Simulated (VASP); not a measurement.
# SnGe5 (P6/mmm) in VASP: relaxation of cell and atoms with PBE

Aim: the relaxation of cell and atoms of SnGe5 with PBE.

All numbers are computed with VASP 6.6.1; they aren't measurements. Logs are shortened: lines on timing, memory, paths and dates and some standing lists are left out, and cuts for length are marked.

**1. The cell of the first run**

Symmetry: P6/mmm, No. 191, hexagonal system. The conventional cell has a = 5.632 Å, b = 5.632 Å, c = 4.605 Å, α = 90.00°, β = 90.00°, γ = 120.00°. Within 4.3 Å of Sn (site symmetry 6/mmm) lie 18 Ge at 3.25 to 3.64 Å. Within 3.7 Å of Ge (site symmetry -6m2) lie 9 Ge at 2.82 to 3.25 Å and 3 Sn at 3.25 Å. Ge (site symmetry mmm) has 8 Ge at 2.82 Å and 4 Sn at 3.64 Å within 3.7 Å.

The cell was generated, and may not be a known phase.

**2. Relaxation of cell and atoms, PBE**

File INCAR:

```
ALGO = Fast ; EDIFF = 1E-6
EDIFFG = -0.01 ; ENCUT = 600
GGA = PE ; IBRION = 2
ISIF = 3 ; ISMEAR = 0
LASPH = True ; LCHARG = False
LREAL = False ; LWAVE = False
NELM = 100 ; NSW = 100
PREC = Accurate ; SIGMA = 0.1
```

File KPOINTS:

```
k-points
0
Gamma
  12 12 8
```

File POSCAR:

```
SnGe5
1.0
    5.6322519100      0.0000000000      0.0000000000
   -2.8161259600      4.8776732400      0.0000000000
    0.0000000000      0.0000000000      4.6052802300
Sn Ge
1 5
Direct
    0.0000000000      0.0000000000      0.0000000000
    0.3333333300      0.6666666700      0.0000000000
    0.6666666700      0.3333333300      0.0000000000
    0.5000000000      0.0000000000      0.5000000000
    0.5000000000      0.5000000000      0.5000000000
    0.0000000000      0.5000000000      0.5000000000
```

Potentials or basis: VASP PAW PBE potentials, release 64 (Sn_d, Ge_d).

Command:

```
> cat potpaw_PBE.64/Sn_d/POTCAR potpaw_PBE.64/Ge_d/POTCAR > POTCAR
> mpirun -np 1 vasp_std > vasp.out
```

OUTCAR:

```text
EDIFF = 1E-6
   EDIFFG = -0.01
   ENCUT = 600
   GGA = PE
   IBRION = 2
   ISIF = 3
   ISMEAR = 0
   LASPH = True
   LREAL = False
   NELM = 100
   NSW = 100
   PREC = Accurate

 ion  position               nearest neighbor table
   1  0.000  0.000  0.000-   2 3.25   3 3.25   3 3.25   2 3.25   3 3.25   2 3.25
   2  0.333  0.667  0.000-   6 2.82   6 2.82   4 2.82   4 2.82   5 2.82   5 2.82   1 3.25   1 3.25
                             1 3.25
   3  0.667  0.333  0.000-   6 2.82   6 2.82   4 2.82   4 2.82   5 2.82   5 2.82   1 3.25   1 3.25
                             1 3.25
   4  0.500  0.000  0.500-   6 2.82   6 2.82   5 2.82   5 2.82   2 2.82   3 2.82   2 2.82   3 2.82

   5  0.500  0.500  0.500-   6 2.82   6 2.82   4 2.82   4 2.82   2 2.82   3 2.82   2 2.82   3 2.82

   6  0.000  0.500  0.500-   5 2.82   5 2.82   4 2.82   4 2.82   2 2.82   3 2.82   2 2.82   3 2.82

  LATTYP: Found a hexagonal cell.
 ALAT       =     5.6322519100
 C/A-ratio  =     0.8176623318

  Lattice vectors:

 A1 = (   5.6322519100,   0.0000000000,   0.0000000000)
 A2 = (  -2.8161259600,   4.8776732400,   0.0000000000)
 A3 = (   0.0000000000,   0.0000000000,   4.6052802300)

Analysis of symmetry for initial positions (statically):
=====================================================================
 Subroutine PRICEL returns:
 Original cell was already a primitive cell.

 Routine SETGRP: Setting up the symmetry group for a
 hexagonal supercell.

 Subroutine GETGRP returns: Found 24 space group operations
 (whereof 24 operations were pure point group operations)
 out of a pool of 24 trial point group operations.

The static configuration has the point symmetry D_6h.

Analysis of symmetry for dynamics (positions and initial velocities):
=====================================================================
 Subroutine PRICEL returns:
 Original cell was already a primitive cell.

 Routine SETGRP: Setting up the symmetry group for a
 hexagonal supercell.

 Subroutine GETGRP returns: Found 24 space group operations
 (whereof 24 operations were pure point group operations)
 out of a pool of 24 trial point group operations.

The dynamic configuration has the point symmetry D_6h.

 Subroutine INISYM returns: Found 24 space group operations
 (whereof 24 operations are pure point group operations),
 and found     1 'primitive' translations

----------------------------------------------------------------------------------------

                                     Primitive cell

  volume of cell :     126.5176

  direct lattice vectors                    reciprocal lattice vectors
     5.632251910  0.000000000  0.000000000     0.177548877  0.102507892  0.000000000
    -2.816125960  4.877673240  0.000000000     0.000000000  0.205015783  0.000000000
     0.000000000  0.000000000  4.605280230     0.000000000  0.000000000  0.217142052

  length of vectors
     5.632251910  5.632251917  4.605280230     0.205015784  0.205015783  0.217142052

  position of ions in fractional coordinates (direct lattice)
     0.000000000  0.000000000  0.000000000
     0.333333330  0.666666670  0.000000000
     0.666666670  0.333333330  0.000000000
     0.500000000  0.000000000  0.500000000
     0.500000000  0.500000000  0.500000000
     0.000000000  0.500000000  0.500000000

  ion indices of the primitive-cell ions
   primitive index   ion index
                 1           1
                 2           2
                 3           3
                 4           4
                 5           5
                 6           6

----------------------------------------------------------------------------------------

 KPOINTS: k-points

Automatic generation of k-mesh.
 Grid dimensions read from file:
 generate k-points for:   12   12    8

 Generating k-lattice:

  Cartesian coordinates                     Fractional coordinates (reciprocal lattice)
     0.014795740  0.008542324  0.000000000     0.083333333 -0.000000000  0.000000000
     0.000000000  0.017084649  0.000000000     0.000000000  0.083333333  0.000000000
     0.000000000  0.000000000  0.027142757     0.000000000  0.000000000  0.125000000

  Length of vectors
     0.017084649  0.017084649  0.027142757

  Shift w.r.t. Gamma in fractional coordinates (k-lattice)
     0.000000000  0.000000000  0.000000000

 Subroutine IBZKPT returns following result:
 ===========================================

 Found     95 irreducible k-points:

 Following reciprocal coordinates:
            Coordinates               Weight
  0.000000  0.000000  0.000000      1.000000
  0.083333  0.000000  0.000000      6.000000
  0.166667  0.000000  0.000000      6.000000
  0.250000  0.000000  0.000000      6.000000
  0.333333  0.000000  0.000000      6.000000
  0.416667  0.000000  0.000000      6.000000
[... 16 lines left out ...]
  0.250000  0.000000  0.125000     12.000000
  0.333333  0.000000  0.125000     12.000000
 [... further k-points ...]
   k-points           NKPTS =     95   k-points in BZ     NKDIM =     95   number of bands    NBANDS=     50
   number of dos      NEDOS =    301   number of ions     NIONS =      6
   total plane-waves  NPLWV =  92160
   dimension x,y,z NGX =    48 NGY =   48 NGZ =   40
   dimension x,y,z NGXF=    96 NGYF=   96 NGZF=   80
   ions per type =               1   5
   NGX,Y,Z   is equivalent  to a cutoff of  14.17, 14.17, 14.44 a.u.
   NGXF,Y,Z  is equivalent  to a cutoff of  28.34, 28.34, 28.88 a.u.
 SYSTEM =  unknown system
   PREC   = accura    normal or accurate (medium, high low for compatibility)
   ISTART =      0    job   : 0-new  1-cont  2-samecut
   ICHARG =      2    charge: 1-file 2-atom 10-const
   ISPIN  =      1    spin polarized calculation?
   LNONCOLLINEAR =      F non collinear calculations
   LSORBIT =      F    spin-orbit coupling
   LASPH  =      T    aspherical Exc in radial PAW
   ENCUT  =  600.0 eV  44.10 Ry    6.64 a.u.  11.25 11.25  9.20*2*pi/ulx,y,z
   NELM   =    100;   NELMIN=  2; NELMDL= -5     # of ELM steps
   EDIFF  = 0.1E-05   stopping-criterion for ELM
   LREAL  =      F    real-space projection
   EDIFFG = -.1E-01   stopping-criterion for IOM
   NSW    =    100    number of steps for IOM
   IBRION =      2    ionic relax: 0-MD 1-quasi-New 2-CG
   NFREE  =      1    steps in history (QN), initial steepest desc. (CG)
   ISIF   =      3    stress and relaxation
   ISYM   =      2    0-nonsym 1-usesym 2-fastsym
   POTIM  = 0.5000    time-step for ionic-motion
   TEBEG  =    0.0;   TEEND  =   0.0 temperature during run
   PSTRESS=    0.0 pullay stress
   NELECT =      84.0000    total number of electrons
   NUPDOWN=      -1.0000    fix difference up-down
   EMIN   =  10.00;   EMAX   =-10.00  energy-range for DOS
   EFERMI =   0.00;   METHOD = LEGACY
   ISMEAR =     0;   SIGMA  =   0.10  broadening in eV -4-tet -1-fermi 0-gaus
   EFERMI_NEDOS =   21; number of points for ismear=-14 and -15
   IALGO  =     68    algorithm
   IMIX   =      4    mixing-type and parameters
     AMIX     =   0.40;   BMIX     =  1.00
     AMIX_MAG =   1.60;   BMIX_MAG =  1.00
  volume/ion in A,a.u.               =      21.09       142.30
  Fermi-wavevector in a.u.,A,eV,Ry     =   1.428184  2.698877 27.751952  2.039711
  Thomas-Fermi vector in A             =   2.548274
   LORBIT       =      0    0 simple, 1 ext, 2 COOP (PROOUT), +10 PAW based schemes
   GGA     = PE    functional components
   LHFCALC =     F    Hartree Fock is set to
   AEXX    =    0.0000 exact exchange contribution
   IVDW    =     0    specifies the selected vdW correction
   LEPSILON=     F    determine dielectric tensor
   LRPA    =     F    only Hartree local field effects (RPA)
 conjugate gradient relaxation of ions
 non-spin polarized calculation
 RMM-DIIS sequential band-by-band and
 Gauss-broadening in eV      SIGMA  =   0.10
  energy-cutoff  :      600.00
  volume of cell :      126.52
 maximum number of plane-waves:      4255
 NGX is ok and might be reduce to    48

--------------------------------------- Ionic step        1  -------------------------------------------

 number of electron      84.0000020 magnetization

 Free energy of the ion-electron system (eV)
  ---------------------------------------------------
  ext. energy  EPLUGINS =         0.00000000
  ---------------------------------------------------
  free energy    TOTEN  =       -24.18484610 eV

  energy without entropy =      -24.16752473  energy(sigma->0) =      -24.17618541

------------------------ aborting loop because EDIFF is reached ----------------------------------------

  FORCE on cell =-STRESS in cart. coord.  units (eV):
  Direction    XX          YY          ZZ          XY          YZ          ZX
  --------------------------------------------------------------------------------------
  -------------------------------------------------------------------------------------
  Total        1.4174431      1.4174431      3.7570492     -0.0000000     -0.0000000      0.0000000
  in kB       17.9500381     17.9500381     47.5780484     -0.0000000     -0.0000000      0.0000000
  external PRESSURE =      27.8260415 kB  Pullay stress =       0.0000000 kB
[... 101 lines left out ...]
  FREE ENERGIE OF THE ION-ELECTRON SYSTEM (eV)
  ---------------------------------------------------
  free  energy   TOTEN  =       -24.2521573319 eV

  energy  without entropy=      -24.2320765100  energy(sigma->0) =      -24.24211692

[... ionic steps 4 to 12 ...]

--------------------------------------- Ionic step       13  -------------------------------------------

 number of electron      83.9999980 magnetization

------------------------ aborting loop because EDIFF is reached ----------------------------------------
[... 75 lines left out ...]
--------------------------------------- Ionic step       15  -------------------------------------------

 number of electron      83.9999964 magnetization

 Free energy of the ion-electron system (eV)
  ---------------------------------------------------
  ext. energy  EPLUGINS =         0.00000000
  ---------------------------------------------------
  free energy    TOTEN  =       -24.33101711 eV

  energy without entropy =      -24.31622573  energy(sigma->0) =      -24.32362142

 E-fermi :   6.1815     XC(G=0): -10.5764

 val. band max:        6.1690094232   @ k =   0.2500   0.1667   0.3750
 cond. band min:       6.1837917586   @ k =   0.2500   0.0000   0.3750
 fundamental gap:      0.0147823354
 Fermi energy:         6.1814955798

 k-point     1 :       0.0000    0.0000    0.0000
  band No.  band energies     occupation
      1     -18.6467      2.00000
      2     -18.6110      2.00000
      3     -18.6110      2.00000
      4     -18.5834      2.00000
      5     -18.5708      2.00000
      6     -18.5708      2.00000
[... 1261 lines left out ...]
     49       8.9829      0.00000
     50      10.5861      0.00000

 [... further k-points ...]

------------------------ aborting loop because EDIFF is reached ----------------------------------------

  FORCE on cell =-STRESS in cart. coord.  units (eV):
  Direction    XX          YY          ZZ          XY          YZ          ZX
  --------------------------------------------------------------------------------------
  -------------------------------------------------------------------------------------
  Total       -0.0062337     -0.0062337     -0.0116152      0.0000000      0.0000000     -0.0000000
  in kB       -0.0751365     -0.0751365     -0.1400014      0.0000000      0.0000000     -0.0000000
  external PRESSURE =      -0.0967581 kB  Pullay stress =       0.0000000 kB
[... 21 lines left out ...]
  FREE ENERGIE OF THE ION-ELECTRON SYSTEM (eV)
  ---------------------------------------------------
  free  energy   TOTEN  =       -24.3310171137 eV

  energy  without entropy=      -24.3162257340  energy(sigma->0) =      -24.32362142

 reached required accuracy - stopping structural energy minimisation
```

Wall time 2.8 h (1 thread of Oxide Virtual Turin-like, shared host); peak memory 0.68 GiB.

Results:

* Free energy: -24.3310 eV
* Relaxed volume: 22.15 Å³/atom
* Relaxed cell: a = 5.516 Å, b = 5.516 Å, c = 5.045 Å, α = 90.00°, β = 90.00°, γ = 120.00°
* Space group after relaxing (to 0.1 Å): P6/mmm (No. 191)
* Energy gained by relaxing: 24.4 meV/atom
* Ionic steps: 15
* Pressure after relaxing: 0.0 GPa
* Band gap on the k mesh: zero (bands 42 and 43 overlap by 3.12 eV)

Step by step:
| step | energy change (eV) | largest force (eV/Å) | pressure (GPa) | volume (Å³) |
| --- | --- | --- | --- | --- |
| 1 | 0.0000 | 0.0000 | 2.78 | 126.52 |
| 2 | -0.0673 | 0.0000 | -0.39 | 133.33 |
| 3 | -0.0673 | 0.0000 | -0.29 | 133.14 |
| 4 | -0.0742 | 0.0000 | -0.11 | 132.70 |
| 5 | -0.0929 | 0.0000 | 0.55 | 131.53 |
| 6 | -0.1247 | 0.0000 | 1.75 | 129.04 |
| 7 | -0.1256 | 0.0000 | 1.49 | 129.49 |
| 8 | -0.1256 | 0.0000 | 1.60 | 129.29 |
| 9 | -0.1281 | 0.0000 | 1.56 | 129.39 |
| 10 | -0.1320 | 0.0000 | 1.44 | 129.70 |
| 11 | -0.1323 | 0.0000 | 1.39 | 129.79 |
| 12 | -0.1357 | 0.0000 | 1.21 | 130.19 |
| 13 | -0.1430 | 0.0000 | 0.64 | 131.41 |
| 14 | -0.1450 | 0.0000 | -0.38 | 133.85 |
| 15 | -0.1462 | 0.0000 | -0.01 | 132.92 |

Final structure:
```
Sn Ge
1.0
     5.51558    0.00000    0.00000
    -2.75779    4.77664    0.00000
     0.00000    0.00000    5.04534
Sn Ge
1 5
Direct
  0.00000 0.00000 0.00000
  0.33333 0.66667 0.00000
  0.66667 0.33333 0.00000
  0.50000 0.00000 0.50000
  0.50000 0.50000 0.50000
  0.00000 0.50000 0.50000
```

Caveat: spin-orbit coupling is left out, which moves the levels of the heavy elements.
